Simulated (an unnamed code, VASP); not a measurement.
# Two plane-wave programs on CaTa3

File INCAR:

```
PREC = Accurate
ENCUT = 520
EDIFF = 1E-7
ISMEAR = 0
SIGMA = 0.1
LREAL = False
LASPH = True
NELM = 80
ALGO = Fast
ISIF = 2
LWAVE = False
LCHARG = False
GGA = PE
NBANDS = 30
```

The input KPOINTS:

```
Automatic mesh
0
Gamma
  4 4 4
```

POSCAR

```
CaTa3
1.0
    4.2446593277      0.0000000000      0.0000000000
    0.0000000000      4.2446593277      0.0000000000
    0.0000000000      0.0000000000      4.2446593277
Ca Ta
1 3
Direct
    0.0000000000      0.0000000000      0.0000000000
    0.0000000000      0.5000000000      0.5000000000
    0.5000000000      0.0000000000      0.5000000000
    0.5000000000      0.5000000000      0.0000000000
```

Input for the unnamed code:

```yaml
crystal:
  lattice:
    - [4.2446593277, 0.0, 0.0]
    - [0.0, 4.2446593277, 0.0]
    - [0.0, 0.0, 4.2446593277]
  atoms:
    - { symbol: Ca, position: [0.0, 0.0, 0.0] }
    - { symbol: Ta, position: [0.0, 0.5, 0.5] }
    - { symbol: Ta, position: [0.5, 0.0, 0.5] }
    - { symbol: Ta, position: [0.5, 0.5, 0.0] }
basis:
  ecutwfc: 420
kpoints:
  mp_grid: { grid: [4, 4, 4] }
hamiltonian:
  xc: pbe
scf:
  occupations: { method: gaussian, width: 0.1 }
  lower_state_search: "off"
output:
  forces: true
  stress: true
  eigenvalues: true
```

Alike in both runs: task single point; functional PBE; k mesh 4 × 4 × 4; occupations gaussian, width 0.1 eV; no spin polarisation.

```csv
,VASP,unnamed code
version,VASP 6.6.1,unnamed code
potentials or method,"VASP PAW PBE potentials, release 64 (Ca_sv, Ta_pv)","scalar-relativistic, plane waves, PAW"
plane-wave cutoff (eV),520,420
valence electrons in the cell,43,49
```

|  | VASP | unnamed code | unnamed code less VASP |
| --- | --- | --- | --- |
| gap on the k mesh at the Fermi level (eV) | none | none | - |
| pressure (GPa) | 10.0 | 9.9 | -0.13 |

A gap of «none» marks a metal or a gap that the smearing closes. VASP's potentials hold 43 valence electrons a cell and the unnamed code's 49, so a difference there can come from the potentials and not from the codes.

The k mesh is coarse, so the values compare programs but aren't converged. Spin-orbit coupling is off throughout.

Cost of the runs:

- unnamed code: 2 s of wall time on 1 thread of an Arm Neoverse V1, started by `dft run input.yaml --threads 1 --pin off --max-ram 2560MiB --backend cpu --events-out ev --progress --plain --runs-dir out`.

Each run was timed once on a host shared with other jobs, which can slow it. A time includes anything else that the run computed. The unnamed code was a development build.
